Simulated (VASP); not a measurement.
# Si in VASP: single point with PBE

Aim: the single point of Si with PBE.

Everything below comes from runs of VASP 6.6.1. Logs are shortened: lines on timing, memory, paths and dates and some standing lists are left out, and cuts for length are marked.

## 1. The cell of the first run

The cell holds a slab with vacuum, 8 atoms: a = 3.764 Å, b = 3.764 Å, c = 23.782 Å, α = 90.00°, β = 90.00°, γ = 120.00°.

## 2. Single point, PBE

Contents of INCAR:

```
PREC     = Accurate       # precision mode
ENCUT    = 400            # plane-wave cutoff, eV
EDIFF    = 1E-6           # SCF threshold, eV
ISMEAR   = 0              # smearing method
SIGMA    = 0.03           # smearing width, eV
LREAL    = F              # projectors in reciprocal space
LASPH    = T              # aspherical terms in the spheres
NELM     = 120            # most SCF steps
ALGO     = Normal         # electronic algorithm
ISIF     = 2              # what is computed and relaxed
LWAVE    = F              # write WAVECAR
LCHARG   = T              # write CHGCAR
LDIPOL   = T            
IDIPOL   = 3            
DIPOL    = 0.5 0.5 0.500
GGA      = PE             # functional
LELF     = T              # ELF
LVHAR    = T            
LVACPOTAV= T            
NBANDS   = 26             # bands
GGA_COMPAT= F            
NELMDL   = -8
```

Contents of KPOINTS:

```
regular mesh
0
Gamma
  10 10 1
```

Contents of POSCAR:

```
Si
1.0
    3.7643519888      0.0000000029      0.0000000000
   -1.8821759969      3.2600244496      0.0000000000
    0.0000000000      0.0000000000     23.7820325400
Si
8
Direct
    0.0000000000      0.0000000000      0.7162745846
    0.3333333333      0.6666666667      0.6856262411
    0.3333333333      0.6666666667      0.5845424392
    0.6666666667      0.3333333333      0.5501421099
    0.6666666667      0.3333333333      0.4498578896
    0.0000000000      0.0000000000      0.4154575583
    0.0000000000      0.0000000000      0.3143737679
    0.3333333333      0.6666666667      0.2837254094
```

Potentials or basis: VASP PAW PBE potentials, release 64 (Si).

Launch:

```bash
cat potpaw_PBE.64/Si/POTCAR > POTCAR
mpirun -np 1 vasp_std > vasp.out
```

OUTCAR:

```text
PREC = Accurate
   ENCUT = 400
   EDIFF = 1E-6
   ISMEAR = 0
   LREAL = F
   LASPH = T
   NELM = 120
   ISIF = 2
   GGA = PE
   NELMDL = -8

 ion  position               nearest neighbor table
   1  0.000  0.000  0.716-   2 2.29   2 2.29   2 2.29
   2  0.333  0.667  0.686-   1 2.29   1 2.29   1 2.29   3 2.40
   3  0.333  0.667  0.585-   4 2.32   4 2.32   4 2.32   2 2.40
   4  0.667  0.333  0.550-   3 2.32   3 2.32   3 2.32   5 2.38
   5  0.667  0.333  0.450-   6 2.32   6 2.32   6 2.32   4 2.38
   6  0.000  0.000  0.415-   5 2.32   5 2.32   5 2.32   7 2.40
   7  0.000  0.000  0.314-   8 2.29   8 2.29   8 2.29   6 2.40
   8  0.333  0.667  0.284-   7 2.29   7 2.29   7 2.29

  LATTYP: Found a hexagonal cell.
 ALAT       =     3.7643519888
 C/A-ratio  =     6.3176962757

  Lattice vectors:

 A1 = (   3.7643519888,   0.0000000029,   0.0000000000)
 A2 = (  -1.8821759969,   3.2600244496,   0.0000000000)
 A3 = (   0.0000000000,   0.0000000000,  23.7820325400)

Analysis of symmetry for initial positions (statically):
=====================================================================
 Subroutine PRICEL returns:
 Original cell was already a primitive cell.

 Routine SETGRP: Setting up the symmetry group for a
 hexagonal supercell.

 Subroutine GETGRP returns: Found 12 space group operations
 (whereof  6 operations were pure point group operations)
 out of a pool of 24 trial point group operations.

The static configuration has the point symmetry C_3v.
 The point group associated with its full space group is D_3d.

Analysis of symmetry for dynamics (positions and initial velocities):
=====================================================================
 Subroutine PRICEL returns:
 Original cell was already a primitive cell.

 Routine SETGRP: Setting up the symmetry group for a
 hexagonal supercell.

 Subroutine GETGRP returns: Found 12 space group operations
 (whereof  6 operations were pure point group operations)
 out of a pool of 24 trial point group operations.

The dynamic configuration has the point symmetry C_3v.
 The point group associated with its full space group is D_3d.

 Subroutine INISYM returns: Found 12 space group operations
 (whereof  6 operations are pure point group operations),
 and found     1 'primitive' translations
[... 100 lines left out ...]
   IBRION =     -1    ionic relax: 0-MD 1-quasi-New 2-CG
   NFREE  =      0    steps in history (QN), initial steepest desc. (CG)
   ISIF   =      2    stress and relaxation
   ISYM   =      2    0-nonsym 1-usesym 2-fastsym
   POTIM  = 0.5000    time-step for ionic-motion
   TEBEG  =    0.0;   TEEND  =   0.0 temperature during run
   PSTRESS=    0.0 pullay stress
   NELECT =      32.0000    total number of electrons
   NUPDOWN=      -1.0000    fix difference up-down
   EMIN   =  10.00;   EMAX   =-10.00  energy-range for DOS
   EFERMI =   0.00;   METHOD = LEGACY
   ISMEAR =     0;   SIGMA  =   0.03  broadening in eV -4-tet -1-fermi 0-gaus
   EFERMI_NEDOS =   21; number of points for ismear=-14 and -15
   IALGO  =     38    algorithm
   IMIX   =      4    mixing-type and parameters
     AMIX     =   0.40;   BMIX     =  1.00
     AMIX_MAG =   1.60;   BMIX_MAG =  1.00
  volume/ion in A,a.u.               =      36.48       246.19
  Fermi-wavevector in a.u.,A,eV,Ry     =   0.783559  1.480711  8.353488  0.613964
  Thomas-Fermi vector in A             =   1.887512
   LORBIT       =      0    0 simple, 1 ext, 2 COOP (PROOUT), +10 PAW based schemes
   GGA     = PE    functional components
   LHFCALC =     F    Hartree Fock is set to
   AEXX    =    0.0000 exact exchange contribution
   IVDW    =     0    specifies the selected vdW correction
   LEPSILON=     F    determine dielectric tensor
   LRPA    =     F    only Hartree local field effects (RPA)
 non-spin polarized calculation
 Gauss-broadening in eV      SIGMA  =   0.03
  energy-cutoff  :      400.00
  volume of cell :      291.85
 maximum number of plane-waves:      5348
 NGX is ok and might be reduce to    28

 number of electron      31.9999999 magnetization

 dipolmoment           0.000000      0.000000      0.000000 electrons x Angstroem

 Free energy of the ion-electron system (eV)
  ---------------------------------------------------
  ext. energy  EPLUGINS =         0.00000000
  ---------------------------------------------------
  free energy    TOTEN  =       -40.68024390 eV

  energy without entropy =      -40.67573147  energy(sigma->0) =      -40.67798768

 E-fermi :   0.9708     XC(G=0):  -5.7286

 val. band max:        0.9584451266   @ k =   0.0000   0.0000   0.0000
 cond. band min:       0.9796992789   @ k =   0.4000   0.1000   0.0000
 fundamental gap:      0.0212541523
 Fermi energy:         0.9707843710

 k-point     1 :       0.0000    0.0000    0.0000
  band No.  band energies     occupation
      1     -10.9493      2.00000
      2     -10.4715      2.00000
      3      -9.7968      2.00000
      4      -9.1691      2.00000
      5      -5.3712      2.00000
      6      -3.7837      2.00000
[... 395 lines left out ...]
     25       6.6045      0.00000
     26       6.6344      0.00000

------------------------ aborting loop because EDIFF is reached ----------------------------------------

  FORCE on cell =-STRESS in cart. coord.  units (eV):
  Direction    XX          YY          ZZ          XY          YZ          ZX
  --------------------------------------------------------------------------------------
  -------------------------------------------------------------------------------------
  Total        6.3726569      6.3726569     -0.1112659      0.0000000      0.0000000     -0.0000000
  in kB       34.9841289     34.9841289     -0.6108190      0.0000000      0.0000000     -0.0000000
  external PRESSURE =      23.1191463 kB  Pullay stress =       0.0000000 kB

 VOLUME and BASIS-vectors are now :
 -----------------------------------------------------------------------------
  energy-cutoff  :      400.00
  volume of cell :      291.85
      direct lattice vectors                 reciprocal lattice vectors
     3.764351989  0.000000003  0.000000000     0.265649972  0.153373083  0.000000000
    -1.882175997  3.260024450  0.000000000    -0.000000000  0.306746166  0.000000000
     0.000000000  0.000000000 23.782032540     0.000000000  0.000000000  0.042048551

 POSITION                                       TOTAL-FORCE (eV/Angst)
 -----------------------------------------------------------------------------------
      0.00000      0.00000     17.03447         0.000000     -0.000000     -0.009595
     -0.00000      2.17335     16.30559         0.000000     -0.000000      0.001617
     -0.00000      2.17335     13.90161         0.000000      0.000000      0.001534
      1.88218      1.08667     13.08350        -0.000000     -0.000000     -0.002000
      1.88218      1.08667     10.69853         0.000000      0.000000      0.002000
      0.00000      0.00000      9.88043         0.000000     -0.000000     -0.001534
      0.00000      0.00000      7.47645        -0.000000     -0.000000     -0.001617
     -0.00000      2.17335      6.74757        -0.000000      0.000000      0.009595
 -----------------------------------------------------------------------------------
    total drift:                               -0.000000      0.000000      0.000007

  FREE ENERGIE OF THE ION-ELECTRON SYSTEM (eV)
  ---------------------------------------------------
  free  energy   TOTEN  =       -40.6802438962 eV

  energy  without entropy=      -40.6757314707  energy(sigma->0) =      -40.67798768

 vacuum level on the upper side and lower side of the slab         5.781         5.781
```

stdout:

```text
POSCAR found type information on POSCAR Si
 POSCAR found :  1 types and       8 ions
 scaLAPACK will be used
 LDA part: xc-table for (Slater+PW92), standard interpolation
 POSCAR, INCAR and KPOINTS ok, starting setup
 FFT: planning ... GRIDC
 FFT: planning ... GRID_SOFT
 FFT: planning ... GRID
 WAVECAR not read
 entering main loop
 -----------------------------------------------------------------------------
|                                                                             |
|           W    W    AA    RRRRR   N    N  II  N    N   GGGG   !!!           |
|           W    W   A  A   R    R  NN   N  II  NN   N  G    G  !!!           |
|           W    W  A    A  R    R  N N  N  II  N N  N  G       !!!           |
|           W WW W  AAAAAA  RRRRR   N  N N  II  N  N N  G  GGG   !            |
|           WW  WW  A    A  R   R   N   NN  II  N   NN  G    G                |
|           W    W  A    A  R    R  N    N  II  N    N   GGGG   !!!           |
|                                                                             |
|     Did not find any points to average over, which means that no vacuum     |
|     field-free region was found. Please increase the size of  your cell     |
|     in the dimension of the dipole correction to obtain accurate            |
|     workfunction values.                                                    |
|                                                                             |
 -----------------------------------------------------------------------------
```

Wall time 2.3 min (1 thread of Intel Xeon 8481C, shared host); peak memory 0.34 GiB.

What came out:

```yaml
Free_energy: -40.6802 eV
Largest_force: 0.010 eV/Å
Band_gap_on_the_k_mesh: zero (bands 16 and 17 overlap by 0.15 eV)
```

Forces in eV/Å, atoms in the order of the input:
```
Si   0.000  0.000 -0.010
Si   0.000  0.000  0.002
Si   0.000  0.000  0.002
Si   0.000  0.000 -0.002
Si   0.000  0.000  0.002
Si   0.000  0.000 -0.002
Si   0.000  0.000 -0.002
Si   0.000  0.000  0.010
```

Levels at points of the mesh, in eV from the Fermi level:
```tsv
k point	band 13	band 14	band 15	band 16	band 17	band 18	band 19	band 20
(0.00, 0.00, 0.00)	-0.31	-0.31	-0.01	-0.01	0.75	2.14	2.41	3.08
(0.50, 0.00, 0.00)	-2.25	-1.78	-1.37	-0.46	0.10	1.06	1.35	1.57
```

The gap in the log of VASP goes by the Fermi energy; the results here count the filled bands.